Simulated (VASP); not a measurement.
Write the native input for VASP 6.6.1 that does the following.

```yaml
Task: single point
Functional: PBE
Potentials_or_basis: VASP PAW PBE potentials, release 64 (Ni, H)
Cutoff: 520 eV
k_mesh: 18 × 18 × 6
Occupations: gaussian, width 0.1 eV
Spin: no spin polarisation
Dipole_correction: no
Further_INCAR_settings: ALGO = Normal; EDIFF = 1e-06; NBANDS = 24
```

The structure of Ni3H2 lies in POSCAR:

```
Ni3H2
1.0
    2.5847798368      0.0000000000      0.0000000000
   -1.2923899184      2.2384850019      0.0000000000
    0.0000000000      0.0000000000      6.3423341010
Ni H
3 2
Direct
    0.0000000000      0.0000000000      0.0000000000
    0.3333333333      0.6666666667      0.6595499923
    0.6666666667      0.3333333333      0.3404500077
    0.3333333333      0.6666666667      0.1783960661
    0.6666666667      0.3333333333      0.8216039339
```

The input as run:

INCAR

```
PREC     = Accurate       # precision mode
ENCUT    = 520            # plane-wave cutoff, eV
EDIFF    = 1E-6           # SCF threshold, eV
ISMEAR   = 0              # smearing method
SIGMA    = 0.1            # smearing width, eV
LREAL    = False          # projectors in reciprocal space
LASPH    = True           # aspherical terms in the spheres
NELM     = 80             # most SCF steps
ALGO     = Normal         # electronic algorithm
ISIF     = 2              # what is computed and relaxed
LWAVE    = False          # write WAVECAR
LCHARG   = True           # write CHGCAR
GGA      = PE             # functional
LELF     = True           # ELF
LVHAR    = True         
NBANDS   = 24             # bands
```

KPOINTS

```
Automatic mesh
0
Gamma
  18 18 6
```

Potentials or basis: VASP PAW PBE potentials, release 64 (Ni, H).

Run with:

```sh
$ cat potpaw_PBE.64/Ni/POTCAR potpaw_PBE.64/H/POTCAR > POTCAR
$ mpirun -np 1 vasp_std > vasp.out
```

It gave:

| Property | Result |
| --- | --- |
| Pressure | 0.0 GPa |
| Largest force | 0.012 eV/Å |
| Band gap on the k mesh | zero (bands 16 and 17 overlap by 2.32 eV) |

Wall time 3.3 min on 1 thread of AMD EPYC 7R13 Processor (Zen 3), on a shared host, peak memory 0.23 GiB.
